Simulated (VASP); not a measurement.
PW (zincblende type), 2 atoms in the cell. The structure is cubic, space group F-43m (No. 216). The conventional cell has a = 4.506 Å, b = 4.506 Å, c = 4.506 Å, α = 90.00°, β = 90.00°, γ = 90.00°. W (site symmetry -43m) has 4 P at 1.95 Å within 2.6 Å. Within 2.6 Å of P (site symmetry -43m) lie 4 W at 1.95 Å. 

* Program: VASP 6.6.1
* Task: single point
* Functional: LDA
* Potentials or basis: VASP PAW LDA potentials, release 64 (W_sv, P)
* Cutoff: 500 eV
* k mesh: 12 × 12 × 12
* Occupations: fermi-dirac, width 0.1 eV
* Spin: no spin polarisation
* Dipole correction: no
* Further INCAR settings: ALGO = Normal; EDIFF = 1e-06; NBANDS = 16

Potentials or basis: VASP PAW LDA potentials, release 64 (W_sv, P).

The run is started by

```bash
$ cat potpaw_LDA.64/W_sv/POTCAR potpaw_LDA.64/P/POTCAR > POTCAR
$ mpirun -np 1 vasp_std > vasp.out
```

Hardware: 1 thread of Intel Xeon 8481C, on a shared host.

**Question.** How long does it take, and how much memory?

**Answer.** It took 16 s on 1 thread of Intel Xeon 8481C, with other jobs on the host, peak memory 0.14 GiB. Counts: scf iterations 11, k points 72.
